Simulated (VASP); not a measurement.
# Be2C (Fm-3m) in VASP: G0W0 quasiparticle levels with PBE

Aim: the G0W0 quasiparticle levels of Be2C with PBE.

All numbers are computed with VASP 6.6.1; they aren't measurements. Logs are shortened: lines on timing, memory, paths and dates and some standing lists are left out, and cuts for length are marked.

## 1. The cell of the first run

Symmetry: Fm-3m, No. 225, cubic system. Conventional cell: a = 4.321 Å, b = 4.321 Å, c = 4.321 Å, α = 90.00°, β = 90.00°, γ = 90.00°. Within 2.5 Å of C (site symmetry m-3m) lie 8 Be at 1.87 Å. Be (site symmetry -43m) has 4 C at 1.87 Å and 6 Be at 2.16 Å within 2.5 Å.

## 2. G0W0 quasiparticle levels, PBE

Input file POSCAR:

```
Be2C
1.0
    0.0000000000      2.1604856385      2.1604856385
    2.1604856385      0.0000000000      2.1604856385
    2.1604856385      2.1604856385      0.0000000000
C Be
1 2
Direct
    0.0000000000      0.0000000000      0.0000000000
    0.2500000000      0.2500000000      0.2500000000
    0.7500000000      0.7500000000      0.7500000000
```

Input file INCAR.step1:

```
ALGO     = Normal         # electronic algorithm
EDIFF    = 1E-8           # SCF threshold, eV
ENCUT    = 500            # plane-wave cutoff, eV
GGA      = PE             # functional
ISMEAR   = 0              # smearing method
LASPH    = T              # aspherical terms in the spheres
LCHARG   = F              # write CHGCAR
LREAL    = F              # projectors in reciprocal space
LWAVE    = T              # write WAVECAR
NELM     = 100            # most SCF steps
PREC     = Accurate       # precision mode
SIGMA    = 0.01           # smearing width, eV
```

Input file INCAR.step2:

```
ALGO     = Exact          # electronic algorithm
EDIFF    = 1E-8           # SCF threshold, eV
ENCUT    = 500            # plane-wave cutoff, eV
GGA      = PE             # functional
ISMEAR   = 0              # smearing method
ISTART   = 1            
LASPH    = T              # aspherical terms in the spheres
LCHARG   = F              # write CHGCAR
LOPTICS  = T              # frequency-dependent dielectric function
LREAL    = F              # projectors in reciprocal space
LWAVE    = T              # write WAVECAR
NBANDS   = 34             # bands
NELM     = 1              # most SCF steps
PREC     = Accurate       # precision mode
SIGMA    = 0.01           # smearing width, eV
```

Input file INCAR.step3:

```
ALGO     = EVGW0          # electronic algorithm
EDIFF    = 1E-8           # SCF threshold, eV
ENCUT    = 500            # plane-wave cutoff, eV
ENCUTGW  = 150.0          # cutoff of the response function
GGA      = PE             # functional
ISMEAR   = 0              # smearing method
ISTART   = 1            
LASPH    = T              # aspherical terms in the spheres
LCHARG   = F              # write CHGCAR
LREAL    = F              # projectors in reciprocal space
LWAVE    = F              # write WAVECAR
NBANDS   = 34             # bands
NBANDSGW = 12           
NELMGW   = 1            
NOMEGA   = 96             # frequency points
OMEGAMAX = 20           
PREC     = Accurate       # precision mode
PRECFOCK = Fast         
SIGMA    = 0.01           # smearing width, eV
```

Input file KPOINTS:

```
k-points
0
Gamma
  8 8 8
```

Potentials or basis: VASP PAW PBE potentials, release 64 (C_GW, Be_GW).

Launch:

```console
$ cat potpaw_PBE.64/C_GW/POTCAR potpaw_PBE.64/Be_GW/POTCAR > POTCAR
$ cp INCAR.step1 INCAR
$ mpirun -np 1 vasp_std > vasp.out
$ cp INCAR.step2 INCAR
$ mpirun -np 1 vasp_std > vasp.out
$ cp INCAR.step3 INCAR
$ mpirun -np 1 vasp_std > vasp.out
```

OUTCAR:

```text
EDIFF = 1E-8
   ENCUT = 500
   ENCUTGW = 150.0
   GGA = PE
   ISMEAR = 0
   ISTART = 1
   LASPH = T
   LREAL = F
   NELMGW = 1
   PREC = Accurate
   PRECFOCK = Fast

 ion  position               nearest neighbor table
   1  0.000  0.000  0.000-   3 1.87   3 1.87   3 1.87   2 1.87   3 1.87   2 1.87   2 1.87   2 1.87

   2  0.250  0.250  0.250-   1 1.87   1 1.87   1 1.87   1 1.87   3 2.16   3 2.16   3 2.16   3 2.16
                             3 2.16   3 2.16
   3  0.750  0.750  0.750-   1 1.87   1 1.87   1 1.87   1 1.87   2 2.16   2 2.16   2 2.16   2 2.16
                             2 2.16   2 2.16

  LATTYP: Found a face centered cubic cell.
 ALAT       =     4.3209712770

  Lattice vectors:

 A1 = (   0.0000000000,   2.1604856385,   2.1604856385)
 A2 = (   2.1604856385,   0.0000000000,   2.1604856385)
 A3 = (   2.1604856385,   2.1604856385,   0.0000000000)

Analysis of symmetry for initial positions (statically):
=====================================================================
 Subroutine PRICEL returns:
 Original cell was already a primitive cell.

 Routine SETGRP: Setting up the symmetry group for a
 face centered cubic supercell.

 Subroutine GETGRP returns: Found 48 space group operations
 (whereof 48 operations were pure point group operations)
 out of a pool of 48 trial point group operations.

The static configuration has the point symmetry O_h .

Analysis of symmetry for dynamics (positions and initial velocities):
=====================================================================
 Subroutine PRICEL returns:
 Original cell was already a primitive cell.

 Routine SETGRP: Setting up the symmetry group for a
 face centered cubic supercell.

 Subroutine GETGRP returns: Found 48 space group operations
 (whereof 48 operations were pure point group operations)
 out of a pool of 48 trial point group operations.

The dynamic configuration has the point symmetry O_h .

 Subroutine INISYM returns: Found 48 space group operations
 (whereof 48 operations are pure point group operations),
 and found     1 'primitive' translations

----------------------------------------------------------------------------------------
[... 97 lines left out ...]
   EDIFFG = 0.1E-06   stopping-criterion for IOM
   NSW    =      0    number of steps for IOM
   IBRION =     -1    ionic relax: 0-MD 1-quasi-New 2-CG
   NFREE  =      0    steps in history (QN), initial steepest desc. (CG)
   ISIF   =      0    stress and relaxation
   ISYM   =      3    0-nonsym 1-usesym 2-fastsym
   POTIM  = 0.5000    time-step for ionic-motion
   TEBEG  =    0.0;   TEEND  =   0.0 temperature during run
   PSTRESS=    0.0 pullay stress
   NELECT =       8.0000    total number of electrons
   NUPDOWN=      -1.0000    fix difference up-down
   EMIN   =  10.00;   EMAX   =-10.00  energy-range for DOS
   EFERMI =   0.00;   METHOD = LEGACY
   ISMEAR =     0;   SIGMA  =   0.01  broadening in eV -4-tet -1-fermi 0-gaus
   EFERMI_NEDOS =   21; number of points for ismear=-14 and -15
   IALGO  =     38    algorithm
   IMIX   =      4    mixing-type and parameters
     AMIX     =   0.40;   BMIX     =  1.00
     AMIX_MAG =   1.60;   BMIX_MAG =  1.00
  volume/ion in A,a.u.               =       6.72        45.37
  Fermi-wavevector in a.u.,A,eV,Ry     =   1.202846  2.273050 19.685440  1.446839
  Thomas-Fermi vector in A             =   2.338616
   LORBIT       =      0    0 simple, 1 ext, 2 COOP (PROOUT), +10 PAW based schemes
   GGA     = PE    functional components
   LHFCALC =     T    Hartree Fock is set to
   PRECFOCK=fast      Normal, Fast or Accurate (Low or Medium for compatibility)
   ENCUT4O =  -1.0   cutoff for four orbital integrals eV
   NKREDX  =     1    reduce k-point grid by
   NKREDY  =     1    reduce k-point grid by
   NKREDZ  =     1    reduce k-point grid by
   AEXX    =    1.0000 exact exchange contribution
   HFSCREEN=    0.0000 screening length (either q_TF or 0.3 A-1)
   HFSCREENC=   0.0000 screening length for correlation (either q_TF or 0.3 A-1)
   ENCUTFOCK=  -1.0 apply spherical cutoff to Coloumb kernel
   IVDW    =     0    specifies the selected vdW correction
   LEPSILON=     F    determine dielectric tensor
   LRPA    =     F    only Hartree local field effects (RPA)
   LRPAFORCE           =     F    calculate RPA forces
   ENCUTGW             = 150.0    cutoff for response function in eV
   ENCUTGWSOFT         = 120.0    soft cutoff for Coulomb kernel in GW response function in eV
   ENCUTLF             =  -1.0    cutoff for local field effects
   NELMGW              =     1    number of iterations in solving QP/BSE equation
   NELMHF              =     1    number of iterations in the inner HF iteration
   NKREDLFX            =     1    NKREDLFY  =   1   NKREDLFZ  =   1
 non-spin polarized calculation
 Gauss-broadening in eV      SIGMA  =   0.01
  energy-cutoff  :      500.00
  volume of cell :       20.17
 maximum number of plane-waves:       531
 NGX is ok and might be reduce to    24
  NGX = 14; NGY = 14; NGZ = 14
   NGX = 11   NGY = 11   NGZ = 11
 maximum number of plane-waves:        92
 NGX is ok and might be reduce to    14

 QP shifts <psi_nk| G(iteration)W_0 |psi_nk>: iteration 1
 for sc-GW calculations column KS-energies equals QP-energies in previous step
 and V_xc(KS)=  KS-energies - (<T + V_ion + V_H > + <T+V_H+V_ion>^1  + <V_x>^1)

 k-point   1 :       0.0000    0.0000    0.0000
  band No.  KS-energies  QP-energies   sigma(KS)   V_xc(KS)     V^pw_x(r,r')   Z            occupation Imag(sigma)

      1      -8.4350      -9.1648     -13.9142     -12.8994     -21.6703       0.7191       2.0000       1.2303
      2       6.6583       6.5297     -15.0057     -14.8449     -16.7810       0.8000       2.0000       0.0272
      3       6.6583       6.5297     -15.0057     -14.8449     -16.7810       0.8000       2.0000       0.0272
      4       6.6583       6.5297     -15.0057     -14.8449     -16.7810       0.8000       2.0000       0.0272
      5      10.7918      11.6749     -10.0399     -11.1204      -6.0855       0.8174       0.0000      -0.0421
      6      10.7918      11.6749     -10.0399     -11.1204      -6.0855       0.8174       0.0000      -0.0421
      7      10.7918      11.6749     -10.0399     -11.1204      -6.0855       0.8174       0.0000      -0.0421
      8      13.4658      14.3095     -11.7171     -12.8003      -6.5417       0.7789       0.0000      -0.0732
      9      19.8770      20.6407      -9.2217     -10.2136      -2.8250       0.7699       0.0000      -0.2997
     10      19.8770      20.6407      -9.2217     -10.2136      -2.8250       0.7699       0.0000      -0.2997
     11      19.8770      20.6407      -9.2217     -10.2136      -2.8250       0.7699       0.0000      -0.2997
     12      23.3903      24.1738     -10.5347     -11.5125      -4.8508       0.8013       0.0000      -0.3647
[... 356 lines left out ...]
      1      -5.0997      -5.6358     -14.6547     -13.9134     -21.4618       0.7231       2.0000       0.6953
      2      -1.4256      -2.1423     -12.9972     -12.0274     -17.3678       0.7389       2.0000       0.1730
      3       2.5177       1.9747     -13.9508     -13.2493     -17.0364       0.7740       2.0000       0.0561
      4       3.2462       2.7924     -13.7779     -13.1986     -16.4761       0.7834       2.0000       0.0458
      5      11.8318      12.6272     -10.7279     -11.7128      -6.4475       0.8076       0.0000      -0.0507
      6      13.2777      14.1528     -10.3992     -11.4946      -5.5897       0.7989       0.0000      -0.0626
      7      16.4834      17.5363     -11.1878     -12.5564      -5.5585       0.7693       0.0000      -0.1167
      8      17.3316      18.3506     -10.9976     -12.3252      -5.2302       0.7676       0.0000      -0.1498
      9      18.8007      19.7890     -10.8363     -12.1365      -4.6859       0.7601       0.0000      -0.2073
     10      20.4206      21.4868     -11.0298     -12.4494      -4.3312       0.7510       0.0000      -0.3165
     11      24.1099      25.0187     -10.1565     -11.3539      -2.9813       0.7590       0.0000      -0.5799
     12      25.4137      26.6619     -10.2478     -11.8800      -3.2622       0.7647       0.0000      -0.5505

 [... further k-points ...]
```

OUTCAR.step1:

```text
EDIFF = 1E-8
   ENCUT = 500
   GGA = PE
   ISMEAR = 0
[... 493 lines left out ...]
      0.00000      0.00000      0.00000        -0.000000     -0.000000     -0.000000
      1.08024      1.08024      1.08024        -0.000000     -0.000000     -0.000000
      3.24073      3.24073      3.24073         0.000000      0.000000      0.000000
 -----------------------------------------------------------------------------------
    total drift:                               -0.000000     -0.000000     -0.000000

  FREE ENERGIE OF THE ION-ELECTRON SYSTEM (eV)
  ---------------------------------------------------
  free  energy   TOTEN  =       -17.3362295935 eV

  energy  without entropy=      -17.3362295935  energy(sigma->0) =      -17.33622959
```

OUTCAR.step2:

```text
EDIFF = 1E-8
   ENCUT = 500
   GGA = PE
   ISMEAR = 0
[... 1020 lines left out ...]
  --------------------------------------------------------------------------------------------------------------
     0.00000     7.28464     7.28464     7.28464     0.00000     0.00000     0.00000
     0.98360     7.39810     7.39810     7.39810     0.00000     0.00000     0.00000
     1.96720     7.77763     7.77763     7.77763     0.00000     0.00000     0.00000
     2.95080     8.58042     8.58042     8.58042     0.00000     0.00000     0.00000
     3.93440    10.89395    10.89395    10.89395     0.00000     0.00000     0.00000
     4.91800    13.47334    13.47334    13.47334     0.00000    -0.00000     0.00000
[... 92 lines left out ...]
    96.39284     0.94079     0.94079     0.94079     0.00000     0.00000    -0.00000
    97.37644     0.94205     0.94205     0.94205     0.00000     0.00000    -0.00000
```

Wall time 3.8 min (1 thread of Intel Xeon 6975P-C (Granite Rapids), shared host); peak memory 0.45 GiB.

What came out:

```yaml
Quasiparticle_gap: 1.79 eV
Least_direct_quasiparticle_gap: 5.15 eV
Band_gap_of_the_starting_levels_on_the_mesh: 1.16 eV
Least_direct_gap_of_the_starting_levels_on_the_mesh: 4.13 eV
```

Caveat: bands, screening cutoff and mesh are small and nothing is extrapolated, so the quasiparticle values aren't converged; the structure was generated, so it needn't be the stable form of Be2C.
